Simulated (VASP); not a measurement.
# Si2Mo (AlB2 type) (P6/mmm) in VASP: further runs

The runs below take Si2Mo (AlB2 type) through single point, relaxation of shape and atoms at fixed volume, with PBE.

Program: VASP 6.6.1. These are calculated values, not measurements. Logs are shortened: lines on timing, memory, paths and dates and some standing lists are left out, and cuts for length are marked.

## 1. The cell of the first run

It takes space group P6/mmm (No. 191, hexagonal). Conventional cell: a = 3.623 Å, b = 3.623 Å, c = 2.288 Å, α = 90.00°, β = 90.00°, γ = 120.00°. Within 3.0 Å of Mo (site symmetry 6/mmm) lie 2 Mo at 2.29 Å and 12 Si at 2.38 Å. Within 2.8 Å of Si (site symmetry -6m2) lie 5 Si at 2.09 to 2.29 Å and 6 Mo at 2.38 Å.

## 2. Single point, PBE (8.67 Å³/atom)

INCAR reads:

```
SYSTEM = Si2Mo
ALGO     = Normal         ! electronic algorithm
EDIFF    = 1E-6           ! SCF threshold, eV
ENCUT    = 500            ! plane-wave cutoff, eV
GGA      = PE             ! functional
GGA_COMPAT= .False.      
ISIF     = 2              ! what is computed and relaxed
ISMEAR   = -1             ! smearing method
LASPH    = .True.         ! aspherical terms in the spheres
LCHARG   = .False.        ! write CHGCAR
LREAL    = .False.        ! projectors in reciprocal space
LWAVE    = .False.        ! write WAVECAR
NBANDS   = 18             ! bands
NELM     = 120            ! most SCF steps
PREC     = Accurate       ! precision mode
SIGMA    = 0.08           ! smearing width, eV
```

KPOINTS reads:

```
k-points
0
Gamma
  9 9 7
  0 0 0
```

POSCAR reads:

```
Si2Mo
1.0
    3.6229064194      0.0000000000      0.0000000000
   -1.8114532097      3.1375289948      0.0000000000
    0.0000000000      0.0000000000      2.2882111906
Mo Si
1 2
Direct
    0.0000000000      0.0000000000      0.0000000000
    0.3333333333      0.6666666667      0.5000000000
    0.6666666667      0.3333333333      0.5000000000
```

Potentials or basis: VASP PAW PBE potentials, release 64 (Mo_sv, Si).

The run is started by

```sh
$ cat potpaw_PBE.64/Mo_sv/POTCAR potpaw_PBE.64/Si/POTCAR > POTCAR
$ mpirun -np 1 vasp_std > vasp.out
```

OUTCAR:

```text
SYSTEM = Si2Mo
   EDIFF = 1E-6
   ENCUT = 500
   GGA = PE
   ISIF = 2
   ISMEAR = -1
   LASPH = .True.
   LREAL = .False.
   NELM = 120
   PREC = Accurate

 ion  position               nearest neighbor table
   1  0.000  0.000  0.000-   2 2.38   3 2.38   2 2.38   3 2.38   3 2.38   3 2.38   2 2.38   2 2.38
                             3 2.38   3 2.38   2 2.38   2 2.38
   2  0.333  0.667  0.500-   3 2.09   3 2.09   3 2.09   1 2.38   1 2.38   1 2.38   1 2.38   1 2.38
                             1 2.38   3 3.10   3 3.10   3 3.10   3 3.10   3 3.10   3 3.10
   3  0.667  0.333  0.500-   2 2.09   2 2.09   2 2.09   1 2.38   1 2.38   1 2.38   1 2.38   1 2.38
                             1 2.38   2 3.10   2 3.10   2 3.10   2 3.10   2 3.10   2 3.10

  LATTYP: Found a hexagonal cell.
 ALAT       =     3.6229064194
 C/A-ratio  =     0.6315954446

  Lattice vectors:

 A1 = (   3.6229064194,   0.0000000000,   0.0000000000)
 A2 = (  -1.8114532097,   3.1375289948,   0.0000000000)
 A3 = (   0.0000000000,   0.0000000000,   2.2882111906)

Analysis of symmetry for initial positions (statically):
=====================================================================
 Subroutine PRICEL returns:
 Original cell was already a primitive cell.

 Routine SETGRP: Setting up the symmetry group for a
 hexagonal supercell.

 Subroutine GETGRP returns: Found 24 space group operations
 (whereof 24 operations were pure point group operations)
 out of a pool of 24 trial point group operations.

The static configuration has the point symmetry D_6h.

Analysis of symmetry for dynamics (positions and initial velocities):
=====================================================================
 Subroutine PRICEL returns:
 Original cell was already a primitive cell.

 Routine SETGRP: Setting up the symmetry group for a
 hexagonal supercell.

 Subroutine GETGRP returns: Found 24 space group operations
 (whereof 24 operations were pure point group operations)
 out of a pool of 24 trial point group operations.

The dynamic configuration has the point symmetry D_6h.

 Subroutine INISYM returns: Found 24 space group operations
 (whereof 24 operations are pure point group operations),
 and found     1 'primitive' translations

----------------------------------------------------------------------------------------

                                     Primitive cell

  volume of cell :      26.0100

  direct lattice vectors                    reciprocal lattice vectors
     3.622906419  0.000000000  0.000000000     0.276021482  0.159361077  0.000000000
    -1.811453210  3.137528995  0.000000000     0.000000000  0.318722154  0.000000000
     0.000000000  0.000000000  2.288211191     0.000000000  0.000000000  0.437022598

  length of vectors
     3.622906419  3.622906419  2.288211191     0.318722154  0.318722154  0.437022598

  position of ions in fractional coordinates (direct lattice)
     0.000000000  0.000000000  0.000000000
     0.333333333  0.666666667  0.500000000
     0.666666667  0.333333333  0.500000000

  ion indices of the primitive-cell ions
   primitive index   ion index
                 1           1
                 2           2
                 3           3

----------------------------------------------------------------------------------------

 KPOINTS: k-points

Automatic generation of k-mesh.
 Grid dimensions read from file:
 generate k-points for:    9    9    7

 Generating k-lattice:

  Cartesian coordinates                     Fractional coordinates (reciprocal lattice)
     0.030669054  0.017706786  0.000000000     0.111111111 -0.000000000  0.000000000
     0.000000000  0.035413573  0.000000000     0.000000000  0.111111111  0.000000000
     0.000000000  0.000000000  0.062431800     0.000000000  0.000000000  0.142857143

  Length of vectors
     0.035413573  0.035413573  0.062431800

  Shift w.r.t. Gamma in fractional coordinates (k-lattice)
     0.000000000  0.000000000  0.000000000

 Subroutine IBZKPT returns following result:
 ===========================================

 Found     48 irreducible k-points:

 Following reciprocal coordinates:
            Coordinates               Weight
  0.000000  0.000000  0.000000      1.000000
  0.111111  0.000000  0.000000      6.000000
  0.222222 -0.000000  0.000000      6.000000
  0.333333 -0.000000  0.000000      6.000000
  0.444444 -0.000000  0.000000      6.000000
  0.111111  0.111111  0.000000      6.000000
[... 16 lines left out ...]
  0.333333  0.222222  0.142857     24.000000
  0.333333  0.333333  0.142857      4.000000
 [... further k-points ...]
   k-points           NKPTS =     48   k-points in BZ     NKDIM =     48   number of bands    NBANDS=     18
   number of dos      NEDOS =    301   number of ions     NIONS =      3
   total plane-waves  NPLWV =  14112
   dimension x,y,z NGX =    28 NGY =   28 NGZ =   18
   dimension x,y,z NGXF=    56 NGYF=   56 NGZF=   36
   ions per type =               1   2
   NGX,Y,Z   is equivalent  to a cutoff of  12.85, 12.85, 13.08 a.u.
   NGXF,Y,Z  is equivalent  to a cutoff of  25.70, 25.70, 26.16 a.u.
 SYSTEM =  Si2Mo
   PREC   = accura    normal or accurate (medium, high low for compatibility)
   ISTART =      0    job   : 0-new  1-cont  2-samecut
   ICHARG =      2    charge: 1-file 2-atom 10-const
   ISPIN  =      1    spin polarized calculation?
   LNONCOLLINEAR =      F non collinear calculations
   LSORBIT =      F    spin-orbit coupling
   LASPH  =      T    aspherical Exc in radial PAW
   ENCUT  =  500.0 eV  36.75 Ry    6.06 a.u.   6.61  6.61  4.17*2*pi/ulx,y,z
   NELM   =    120;   NELMIN=  2; NELMDL= -5     # of ELM steps
   EDIFF  = 0.1E-05   stopping-criterion for ELM
   LREAL  =      F    real-space projection
   EDIFFG = 0.1E-04   stopping-criterion for IOM
   NSW    =      0    number of steps for IOM
   IBRION =     -1    ionic relax: 0-MD 1-quasi-New 2-CG
   NFREE  =      0    steps in history (QN), initial steepest desc. (CG)
   ISIF   =      2    stress and relaxation
   ISYM   =      2    0-nonsym 1-usesym 2-fastsym
   POTIM  = 0.5000    time-step for ionic-motion
   TEBEG  =    0.0;   TEEND  =   0.0 temperature during run
   PSTRESS=    0.0 pullay stress
   NELECT =      22.0000    total number of electrons
   NUPDOWN=      -1.0000    fix difference up-down
   EMIN   =  10.00;   EMAX   =-10.00  energy-range for DOS
   EFERMI =   0.00;   METHOD = LEGACY
   ISMEAR =    -1;   SIGMA  =   0.08  broadening in eV -4-tet -1-fermi 0-gaus
   EFERMI_NEDOS =   21; number of points for ismear=-14 and -15
   IALGO  =     38    algorithm
   IMIX   =      4    mixing-type and parameters
     AMIX     =   0.40;   BMIX     =  1.00
     AMIX_MAG =   1.60;   BMIX_MAG =  1.00
  volume/ion in A,a.u.               =       8.67        58.51
  Fermi-wavevector in a.u.,A,eV,Ry     =   1.548230  2.925730 32.613373  2.397015
  Thomas-Fermi vector in A             =   2.653210
   LORBIT       =      0    0 simple, 1 ext, 2 COOP (PROOUT), +10 PAW based schemes
   GGA     = PE    functional components
   LHFCALC =     F    Hartree Fock is set to
   AEXX    =    0.0000 exact exchange contribution
   IVDW    =     0    specifies the selected vdW correction
   LEPSILON=     F    determine dielectric tensor
   LRPA    =     F    only Hartree local field effects (RPA)
 non-spin polarized calculation
  energy-cutoff  :      500.00
  volume of cell :       26.01
 maximum number of plane-waves:       686
 NGX is ok and might be reduce to    28

 number of electron      22.0000002 magnetization

 Free energy of the ion-electron system (eV)
  ---------------------------------------------------
  ext. energy  EPLUGINS =         0.00000000
  ---------------------------------------------------
  free energy    TOTEN  =       -13.65387327 eV

  energy without entropy =      -13.63981760  energy(sigma->0) =      -13.64684543

 E-fermi :  20.5988     XC(G=0): -14.6516

 val. band max:       20.4639993069   @ k =   0.3333  -0.0000   0.2857
 cond. band min:      20.6166846986   @ k =   0.4444   0.1111   0.1429
 fundamental gap:      0.1526853918
 Fermi energy:        20.5987556884

 k-point     1 :       0.0000    0.0000    0.0000
  band No.  band energies     occupation
      1     -40.9925      2.00000
      2     -15.3800      2.00000
      3     -15.3800      2.00000
      4     -13.2025      2.00000
      5       2.7986      2.00000
      6      10.8376      2.00000
[... 10 lines left out ...]
     17      28.7650      0.00000
     18      36.0268      0.00000

 k-point     2 :       0.1111    0.0000    0.0000
  band No.  band energies     occupation
      1     -40.9910      2.00000
      2     -15.4098      2.00000
      3     -15.3862      2.00000
      4     -13.2017      2.00000
      5       3.0443      2.00000
      6      10.2739      2.00000
[... 10 lines left out ...]
     17      28.5193      0.00000
     18      35.5391      0.00000

 k-point     3 :       0.2222   -0.0000    0.0000
  band No.  band energies     occupation
      1     -40.9870      2.00000
      2     -15.4841      2.00000
      3     -15.4018      2.00000
      4     -13.1996      2.00000
      5       3.7400      2.00000
      6       9.1940      2.00000
[... 10 lines left out ...]
     17      29.4849      0.00000
     18      34.7924      0.00000

 k-point     4 :       0.3333   -0.0000    0.0000
  band No.  band energies     occupation
      1     -40.9826      2.00000
      2     -15.5668      2.00000
      3     -15.4194      2.00000
      4     -13.1972      2.00000
      5       4.7636      2.00000
      6       8.1182      2.00000
[... 375 lines left out ...]
      4     -14.0850      2.00000
      5       5.8030      2.00000
      6       8.3204      2.00000
[... 10 lines left out ...]
     17      30.9397      0.00000
     18      32.4381      0.00000

 k-point    23 :       0.3333    0.2222    0.1429
  band No.  band energies     occupation
      1     -40.8436      2.00000
      2     -15.4540      2.00000
      3     -15.3664      2.00000
      4     -14.0821      2.00000
      5       6.7802      2.00000
      6       7.6484      2.00000
[... 10 lines left out ...]
     17      30.4192      0.00000
     18      31.7703      0.00000

 k-point    24 :       0.3333    0.3333    0.1429
  band No.  band energies     occupation
      1     -40.8429      2.00000
      2     -15.4185      2.00000
      3     -15.4185      2.00000
      4     -14.0811      2.00000
      5       7.3713      2.00000
      6       7.3713      2.00000
[... 10 lines left out ...]
     17      29.8104      0.00000
     18      31.0079      0.00000

 [... further k-points ...]

------------------------ aborting loop because EDIFF is reached ----------------------------------------

  FORCE on cell =-STRESS in cart. coord.  units (eV):
  Direction    XX          YY          ZZ          XY          YZ          ZX
  --------------------------------------------------------------------------------------
  -------------------------------------------------------------------------------------
  Total       38.2757107     38.2757107     38.4442113      0.0000000      0.0000000      0.0000000
  in kB     2357.7235200   2357.7235201   2368.1028942      0.0000000      0.0000000      0.0000000
  external PRESSURE =    2361.1833114 kB  Pullay stress =       0.0000000 kB

 VOLUME and BASIS-vectors are now :
 -----------------------------------------------------------------------------
  energy-cutoff  :      500.00
  volume of cell :       26.01
      direct lattice vectors                 reciprocal lattice vectors
     3.622906419  0.000000000  0.000000000     0.276021482  0.159361077  0.000000000
    -1.811453210  3.137528995  0.000000000     0.000000000  0.318722154  0.000000000
     0.000000000  0.000000000  2.288211191     0.000000000  0.000000000  0.437022598

 POSITION                                       TOTAL-FORCE (eV/Angst)
 -----------------------------------------------------------------------------------
      0.00000      0.00000      0.00000        -0.000000      0.000000      0.000000
     -0.00000      2.09169      1.14411         0.000000      0.000000      0.000000
      1.81145      1.04584      1.14411        -0.000000      0.000000      0.000000
 -----------------------------------------------------------------------------------
    total drift:                               -0.000000      0.000000      0.000000

  FREE ENERGIE OF THE ION-ELECTRON SYSTEM (eV)
  ---------------------------------------------------
  free  energy   TOTEN  =       -13.6538732668 eV

  energy  without entropy=      -13.6398175963  energy(sigma->0) =      -13.64684543
```

Run time: 15 s. Hardware: 1 thread of Intel Xeon (Emerald Rapids), shared host; peak memory 0.15 GiB.

Results:

```
Free energy            : -13.6539 eV
Pressure               : 236.1 GPa
Band gap on the k mesh : zero (bands 11 and 12 overlap by 2.91 eV)
```

Caveat: the k points lie up to 0.39 Å⁻¹ apart, too coarse for converged energies and pressures of a metal.

## 3. Relaxation of shape and atoms at fixed volume, PBE

This run uses another cell than the first one, of 12.31 Å³/atom.

INCAR reads:

```
SYSTEM = Si2Mo
PREC = Accurate
ENCUT = 500
EDIFF = 1E-7
ISMEAR = -1
SIGMA = 0.08
LREAL = .False.
LASPH = .True.
NELM = 120
ALGO = Normal
ISIF = 4
LWAVE = .False.
LCHARG = .False.
GGA = PE
IBRION = 2
NSW = 50
EDIFFG = -0.005
GGA_COMPAT = .False.
NELMIN = 4
```

KPOINTS reads:

```
regular mesh
0
Gamma
  9 9 7
  0 0 0
```

POSCAR reads:

```
Si2Mo
1.0
    4.1290481774      0.0000000000      0.0000000000
   -2.0645240887      3.5758606151      0.0000000000
    0.0000000000      0.0000000000      2.5003535367
Mo Si
1 2
Direct
    0.0000000000      0.0000000000      0.0000000000
    0.3333333333      0.6666666667      0.5000000000
    0.6666666667      0.3333333333      0.5000000000
```

Potentials or basis: VASP PAW PBE potentials, release 64 (Mo_sv, Si).

The run is started by

```sh
$ cat potpaw_PBE.64/Mo_sv/POTCAR potpaw_PBE.64/Si/POTCAR > POTCAR
$ mpirun -np 1 vasp_std > vasp.out
```

Run time: 61 s. Hardware: 1 thread of Intel Xeon 8481C, shared host; peak memory 0.15 GiB.

Results (log left out):

```
Free energy               : -20.9058 eV
Energy gained by relaxing : 3.3 meV/atom
Ionic steps               : 3
Pressure after relaxing   : 29.4 GPa
Band gap on the k mesh    : zero (bands 11 and 12 overlap by 2.08 eV)
```

The path:
```
step  energy change (eV)  largest force (eV/Å)  pressure (GPa)  volume (Å³)
   1              0.0000                0.0000           30.04        36.92
   2             -0.0066                0.0000           29.00        36.92
   3             -0.0099                0.0000           29.36        36.92
```

Final structure:
```
Mo Si
1.0
     4.10498    0.00000    0.00000
    -2.05249    3.55502    0.00000
     0.00000    0.00000    2.52976
Mo Si
1 2
Direct
  0.00000 0.00000 0.00000
  0.33333 0.66667 0.50000
  0.66667 0.33333 0.50000
```

Levels at points of the mesh, in eV from the Fermi level:
| k point | band 9 | band 10 | band 11 | band 12 | band 13 | band 14 |
| --- | --- | --- | --- | --- | --- | --- |
| (0.00, 0.00, 0.00) | -4.63 | -0.86 | -0.86 | 1.78 | 1.78 | 3.69 |

(Continued in part 2 of 2.)

The gap in the log of VASP goes by the Fermi energy; the results here count the filled bands.